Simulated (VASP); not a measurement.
A run of VASP 6.6.1:

INCAR

```
SYSTEM = Sb
PREC = Accurate ; ENCUT = 520
EDIFF = 1E-6 ; ISMEAR = -1
SIGMA = 0.05 ; LREAL = .False.
LASPH = .True. ; NELM = 100
ALGO = Normal ; ISIF = 2
LWAVE = .False. ; LCHARG = .True.
GGA = PE ; IVDW = 12
LELF = .True. ; LVHAR = .True.
NBANDS = 12
```

Contents of KPOINTS:

```
Automatic mesh
0
Gamma
  9 6 6
  0 0 0
```

Contents of POSCAR:

```
Sb
1.0
    3.0718151196      0.0000000000      0.0129906599
    0.0000000000      4.3022041146      0.0000000000
   -0.0199541124      0.0000000000      4.3305955623
Sb
2
Direct
    0.0007480284      0.2500000000      0.2499401899
    0.9992519716      0.7500000000      0.7500598101
```

Potentials or basis: VASP PAW PBE potentials, release 64 (Sb).

Command:

```sh
$ cat potpaw_PBE.64/Sb/POTCAR > POTCAR
$ mpirun -np 1 vasp_std > vasp.out
```

Hardware: 1 thread of Intel(R) Xeon(R) 6975P-C (Granite Rapids), on a shared host.

Problem. Estimate the wall time of this run.

Solution. It took 15 s on 1 thread of Intel(R) Xeon(R) 6975P-C (Granite Rapids), with other jobs on the host, peak memory 0.21 GiB. Counts: scf iterations 11, k points 112.
